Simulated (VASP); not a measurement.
# CrN (P-6m2) in VASP: a series of runs, part 3 of 3

VASP 6.6.1. Earlier steps stand in the parts before.

**5. Single point, LDA+U, collinear spin, antiferromagnetic start**

Input file INCAR:

```
SYSTEM = CrN
PREC = Accurate
ENCUT = 600
EDIFF = 1E-6
ISMEAR = 0
SIGMA = 0.05
LREAL = .FALSE.
LASPH = .TRUE.
NELM = 200
ALGO = Normal
ISIF = 2
LWAVE = .FALSE.
LCHARG = .TRUE.
ISPIN = 2
MAGMOM = 2.1 -2.1 0 0
LORBIT = 11
LMAXMIX = 4
LDAU = .TRUE.
LDAUTYPE = 2
LDAUL = 2 -1
LDAUU = 1 0
LDAUJ = 0 0
LDAUPRINT = 1
GGA = CA
LELF = .TRUE.
LVHAR = .TRUE.
NBANDS = 29
GGA_COMPAT = .FALSE.
```

Input file KPOINTS:

```
Automatic mesh
0
G
  7 7 7
  0 0 0
```

Input file POSCAR:

```
CrN
1.0
    2.8962474700      0.0000000000      0.0000000000
   -1.4481237300      2.5082238800      2.8265940400
    0.0000000000      0.0000000000      5.6531880800
Cr N
2 2
Direct
    0.0000000000      0.0000000000      0.0000000000
    0.0000000000      0.0000000000      0.5000000000
    0.6666666667      0.3333333333      0.0833333333
    0.6666666667      0.3333333333      0.5833333333
```

Potentials or basis: VASP PAW LDA potentials, release 64 (Cr_pv, N).

Run with:

```bash
> cat potpaw_LDA.64/Cr_pv/POTCAR potpaw_LDA.64/N/POTCAR > POTCAR
> mpirun -np 1 vasp_std > vasp.out
```

OUTCAR:

```text
SYSTEM = CrN
   PREC = Accurate
   ENCUT = 600
   EDIFF = 1E-6
   ISMEAR = 0
   LREAL = .FALSE.
   LASPH = .TRUE.
   NELM = 200
   ISIF = 2
   ISPIN = 2
   LORBIT = 11
   GGA = CA

 ion  position               nearest neighbor table
   1  0.000  0.000  0.000-   4 2.19   3 2.19   3 2.19   4 2.19   3 2.19   4 2.19   2 2.83   2 2.83
                             2 2.90   2 2.90   2 2.90   2 2.90
   2  0.000  0.000  0.500-   3 2.19   4 2.19   4 2.19   3 2.19   4 2.19   3 2.19   1 2.83   1 2.83
                             1 2.90   1 2.90   1 2.90   1 2.90
   3  0.667  0.333  0.083-   2 2.19   1 2.19   1 2.19   2 2.19   1 2.19   2 2.19
   4  0.667  0.333  0.583-   1 2.19   2 2.19   2 2.19   1 2.19   2 2.19   1 2.19

  LATTYP: Found a body centered orthorhombic cell.
 ALAT       =     2.8962474700
 B/A-ratio  =     1.7320508043
 C/A-ratio  =     1.9519009127

  Lattice vectors:

 A1 = (   1.4481237400,   2.5082238800,  -2.8265940400)
 A2 = (  -1.4481237400,  -2.5082238800,  -2.8265940400)
 A3 = (  -1.4481237300,   2.5082238800,   2.8265940400)

Analysis of symmetry for initial positions (statically):
=====================================================================
 Subroutine PRICEL returns following result:

  LATTYP: Found a hexagonal cell.
 ALAT       =     2.8962474685
 C/A-ratio  =     0.9759504569
[... 12 lines left out ...]
 Subroutine GETGRP returns: Found  4 space group operations
 (whereof  4 operations were pure point group operations)
 out of a pool of  8 trial point group operations.

The static configuration has the point symmetry C_2v.

Analysis of symmetry for dynamics (positions and initial velocities):
=====================================================================
 Subroutine PRICEL returns following result:

  LATTYP: Found a hexagonal cell.
 ALAT       =     2.8962474685
 C/A-ratio  =     0.9759504569
[... 12 lines left out ...]
 Subroutine GETGRP returns: Found  4 space group operations
 (whereof  4 operations were pure point group operations)
 out of a pool of  8 trial point group operations.

The dynamic configuration has the point symmetry C_2v.

Analysis of structural, dynamic, and magnetic symmetry:
=====================================================================
 Subroutine PRICEL returns following result:

  LATTYP: Found a hexagonal cell.
 ALAT       =     2.8962474685
 C/A-ratio  =     0.9759504569
[... 12 lines left out ...]
 Subroutine GETGRP returns: Found  4 space group operations
 (whereof  4 operations were pure point group operations)
 out of a pool of  8 trial point group operations.

The overall configuration has the point symmetry C_2v.

 Subroutine INISYM returns: Found  4 space group operations
 (whereof  4 operations are pure point group operations),
 and found     2 'primitive' translations

----------------------------------------------------------------------------------------

                                     Primitive cell

  volume of cell :      20.5336

  direct lattice vectors                    reciprocal lattice vectors
    -1.448123740 -2.508223880  0.000000000     0.000000000 -0.398688493  0.000000000
[... 169 lines left out ...]
  0.1575 -0.0000 -0.0000 -0.0000 -0.0000
 -0.0000  0.2305 -0.0000  0.0000  0.0000
 -0.0000 -0.0000  0.1664 -0.0000 -0.0050
 -0.0000  0.0000 -0.0000  0.2303  0.0000
 -0.0000  0.0000 -0.0050  0.0000  0.1740

spin component  2

  0.7084  0.0000 -0.0000 -0.0000 -0.0000
  0.0000  0.4631 -0.0000  0.0000 -0.0000
 -0.0000 -0.0000  0.7579  0.0000 -0.0195
 -0.0000  0.0000  0.0000  0.4466 -0.0000
 -0.0000 -0.0000 -0.0195 -0.0000  0.7659

 occupancies and eigenvectors

  o =  0.1575  v =  1.0000  0.0000  0.0000  0.0000  0.0000  0.0000  0.0000  0.0000  0.0000  0.0000      0.0000  0.0000  0.0000  0.0000  0.0000  0.0000  0.0000  0.0000  0.0000  0.0000
  o =  0.1639  v =  0.0000 -0.0000 -0.8958 -0.0000 -0.4445  0.0000  0.0000  0.0000  0.0000  0.0000      0.0000  0.0000  0.0000  0.0000  0.0000  0.0000  0.0000  0.0000  0.0000  0.0000
  o =  0.1764  v =  0.0000 -0.0000 -0.4445 -0.0000  0.8958  0.0000  0.0000  0.0000  0.0000  0.0000      0.0000  0.0000  0.0000  0.0000  0.0000  0.0000  0.0000  0.0000  0.0000  0.0000
  o =  0.2303  v =  0.0000  0.0000  0.0000 -1.0000 -0.0000  0.0000  0.0000  0.0000  0.0000  0.0000      0.0000  0.0000  0.0000  0.0000  0.0000  0.0000  0.0000  0.0000  0.0000  0.0000
  o =  0.2305  v = -0.0000  1.0000 -0.0000  0.0000  0.0000  0.0000  0.0000  0.0000  0.0000  0.0000      0.0000  0.0000  0.0000  0.0000  0.0000  0.0000  0.0000  0.0000  0.0000  0.0000
  o =  0.4466  v =  0.0000  0.0000  0.0000  0.0000  0.0000 -0.0000  0.0000  0.0000 -1.0000  0.0000      0.0000  0.0000  0.0000  0.0000  0.0000  0.0000  0.0000  0.0000  0.0000  0.0000
  o =  0.4631  v =  0.0000  0.0000  0.0000  0.0000  0.0000 -0.0000  1.0000  0.0000  0.0000 -0.0000      0.0000  0.0000  0.0000  0.0000  0.0000  0.0000  0.0000  0.0000  0.0000  0.0000
  o =  0.7084  v =  0.0000  0.0000  0.0000  0.0000  0.0000 -1.0000 -0.0000 -0.0000  0.0000 -0.0000      0.0000  0.0000  0.0000  0.0000  0.0000  0.0000  0.0000  0.0000  0.0000  0.0000
  o =  0.7420  v =  0.0000  0.0000  0.0000  0.0000  0.0000 -0.0000 -0.0000  0.7744  0.0000  0.6327      0.0000  0.0000  0.0000  0.0000  0.0000  0.0000  0.0000  0.0000  0.0000  0.0000
  o =  0.7818  v =  0.0000  0.0000  0.0000  0.0000  0.0000  0.0000  0.0000 -0.6327 -0.0000  0.7744      0.0000  0.0000  0.0000  0.0000  0.0000  0.0000  0.0000  0.0000  0.0000  0.0000

 number of electron      34.0000009 magnetization       0.0000000

 Free energy of the ion-electron system (eV)
  ---------------------------------------------------
  ext. energy  EPLUGINS =         0.00000000
  ---------------------------------------------------
  free energy    TOTEN  =       -37.82134167 eV

  energy without entropy =      -37.81712790  energy(sigma->0) =      -37.81923479

 E-fermi :   8.0824     XC(G=0): -12.9576

 val. band max:        8.0691538558   @ k =   0.4286   0.0000   0.0000
 cond. band min:       8.0910805936   @ k =   0.1429   0.0000   0.2857
 fundamental gap:      0.0219267378
 Fermi energy:         8.0823710196

 spin component 1

 k-point     1 :       0.0000    0.0000    0.0000
  band No.  band energies     occupation
      1     -36.1496      1.00000
      2     -36.0496      1.00000
      3     -35.9308      1.00000
      4     -34.1930      1.00000
      5     -33.8623      1.00000
      6     -33.7304      1.00000
[... 1529 lines left out ...]
     28      16.5018      0.00000
     29      19.8437      0.00000

 [... further k-points ...]

------------------------ aborting loop because EDIFF is reached ----------------------------------------

  FORCE on cell =-STRESS in cart. coord.  units (eV):
  Direction    XX          YY          ZZ          XY          YZ          ZX
  --------------------------------------------------------------------------------------
  -------------------------------------------------------------------------------------
  Total       -8.6453211    -11.3899883    -16.3279358     -0.0000000      0.0000000      0.0000000
  in kB     -337.2844412   -444.3635826   -637.0103179     -0.0000009      0.0000000      0.0000000
  external PRESSURE =    -472.8861139 kB  Pullay stress =       0.0000000 kB

 VOLUME and BASIS-vectors are now :
 -----------------------------------------------------------------------------
  energy-cutoff  :      600.00
  volume of cell :       41.07
      direct lattice vectors                 reciprocal lattice vectors
     2.896247470  0.000000000  0.000000000     0.345274363  0.199344246  0.000000000
    -1.448123730  2.508223880  2.826594040     0.000000000  0.398688493  0.000000000
     0.000000000  0.000000000  5.653188080     0.000000000 -0.199344247  0.176891337

 POSITION                                       TOTAL-FORCE (eV/Angst)
 -----------------------------------------------------------------------------------
      0.00000      0.00000      0.00000        -0.000000     -0.127943      0.000000
      0.00000      0.00000      2.82659        -0.000000     -0.127943      0.000000
      1.44812      0.83607      1.41330         0.000000      0.127943      0.000000
      1.44812      0.83607      4.23989         0.000000      0.127943      0.000000
 -----------------------------------------------------------------------------------
    total drift:                               -0.000003     -0.000058     -0.000002

  FREE ENERGIE OF THE ION-ELECTRON SYSTEM (eV)
  ---------------------------------------------------
  free  energy   TOTEN  =       -37.8213416738 eV

  energy  without entropy=      -37.8171279043  energy(sigma->0) =      -37.81923479

 total charge

# of ion       s       p       d       tot
------------------------------------------
    1        0.271   6.281   4.071  10.624
    2        0.271   6.281   4.071  10.624
    3        1.232   2.308   0.000   3.540
    4        1.232   2.308   0.000   3.540
--------------------------------------------------
tot          3.007  17.178   8.142  28.328

 magnetization (x)

# of ion       s       p       d       tot
------------------------------------------
    1        0.019   0.022   2.180   2.221
    2       -0.019  -0.022  -2.180  -2.221
    3        0.000   0.000   0.000   0.000
    4        0.000   0.000   0.000   0.000
--------------------------------------------------
tot          0.000   0.000   0.000   0.000
```

Wall time 8.9 min (1 thread of Oxide Virtual Turin-like, shared host); peak memory 0.24 GiB.

Results:

| Quantity | Value |
| --- | --- |
| Free energy | -37.8213 eV |
| Pressure | -47.3 GPa |
| Largest force | 0.128 eV/Å |
| Band gap on the k mesh | zero (filled and empty bands overlap) |
| Net moment | 0.00 μB per cell |
| Site moments | Cr +2.22, -2.22; N +0.00 μB |
| Valence electrons inside the program's atomic spheres | Cr 10.62; N 3.54 |

Forces in eV/Å, atoms in the order of the input:
```
Cr   0.000 -0.128  0.000
Cr   0.000 -0.128  0.000
N    0.000  0.128  0.000
N    0.000  0.128  0.000
```

Levels at points of the mesh, in eV from the Fermi level:
Spin up:
| k point | band 14 | band 15 | band 16 | band 17 | band 18 | band 19 | band 20 | band 21 |
| --- | --- | --- | --- | --- | --- | --- | --- | --- |
| (0.00, 0.00, 0.00) | -2.90 | -1.70 | -0.56 | 0.13 | 0.50 | 0.64 | 1.39 | 2.20 |
Spin down:
```
           k point  band 15  band 16  band 17  band 18  band 19  band 20
(0.00, 0.00, 0.00)    -1.70    -0.56     0.13     0.50     0.64     1.39
```

Eigenvalues of the final occupation matrices:
| site | spin | trace | eigenvalues |
| --- | --- | --- | --- |
| site 1 d | 1 | 3.14 | 0.45 0.46 0.71 0.74 0.78 |
| site 1 d | 2 | 0.96 | 0.16 0.16 0.18 0.23 0.23 |
| site 2 d | 1 | 0.96 | 0.16 0.16 0.18 0.23 0.23 |
| site 2 d | 2 | 3.14 | 0.45 0.46 0.71 0.74 0.78 |

Caveat: the stress differs along the axes, from -64 to -34 GPa; an empty level that is flat over the whole mesh marks a ghost state of the potentials, not a band; the antiferromagnetic order is the one typed at the start, and another may lie lower.

**6. Summary**

```tsv
spin	fixed moment (μB)	pressure (GPa)	moment (μB)	largest force (eV/Å)
collinear, ferrimagnetic start	6.0	-26.9	6.00	-
collinear	6.6	-21.2	6.60	0.01
collinear, zero start	0.0	-63.8	0.00	-
collinear, antiferromagnetic start	-	-47.3	0.00	0.13
```

Alike in all rows: task single point; level LDA+U; potentials or basis VASP PAW LDA potentials, release 64 (Cr_pv, N); Cr d U = 1.0 eV; cell as given; k mesh 7 × 7 × 7; cutoff (eV) 600; smearing gaussian 0.05 eV.

Caveats: the total moment is fixed, so each spin has its own Fermi level and the state may be an excited one (at least some runs); the stress differs along the axes, from -45 to -18 GPa (at least some runs); the stress differs along the axes, from -33 to -15 GPa (at least some runs); the stress differs along the axes, from -76 to -58 GPa (at least some runs); the total moment is fixed, so each spin has its own Fermi level (at least some runs); the stress differs along the axes, from -64 to -34 GPa (at least some runs); an empty level that is flat over the whole mesh marks a ghost state of the potentials, not a band (at least some runs).

Absolute energies hang on the potentials; compare differences alone.

The gap in the log of VASP goes by the Fermi energy; the results here count the filled bands.